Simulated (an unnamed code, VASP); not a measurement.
Cu: VASP beside the unnamed code

```
CELL_PARAMETERS angstrom
-1.44229 1.44229 1.44229
1.44229 -1.44229 1.44229
1.44229 1.44229 -1.44229
ATOMIC_POSITIONS crystal
Cu 0.00000 0.00000 0.00000
```

Alike in both runs: functional PBE; k mesh 26 × 26 × 26; occupations gaussian, width 0.1 eV; no spin polarisation.

The unnamed code relaxed the structure, and its values are those at the end. VASP's run is a single point on that final structure, the one shown.

|  | VASP | unnamed code |
| --- | --- | --- |
| version | VASP 6.6.1 | unnamed code |
| potentials or method | VASP PAW PBE potentials, release 64 (Cu) | scalar-relativistic, plane waves, PAW |
| plane-wave cutoff (eV) | 520 | 420 |
| valence electrons in the cell | 11 | 19 |

```tsv
	VASP	unnamed code	unnamed code less VASP
gap on the k mesh at the Fermi level (eV)	none	none	-
pressure (GPa)	0.6	0.0	-0.57
```

A gap of «none» marks a metal or a gap that the smearing closes. VASP's potentials hold 11 valence electrons a cell and the unnamed code's 19, so a difference there can come from the potentials and not from the codes.

Run times:

|  | VASP | unnamed code |
| --- | --- | --- |
| wall time | not given | 41 s |
| run on | 1 core | 1 thread |
| processor | Intel Xeon 6975P-C (Granite Rapids) | Arm Neoverse N1 |
| launch command | `mpirun -np 1 vasp_std > vasp.out` | `dft run input.yaml --threads 1 --pin off --max-ram 2560MiB --backend cpu --events-out ev --progress --plain --runs-dir out` |

Each time is that of a single run on a shared host, so it is rough. The unnamed code's time covers its whole relaxation, of 4 steps. The unnamed code was a development build. These times show the scale of the cost.
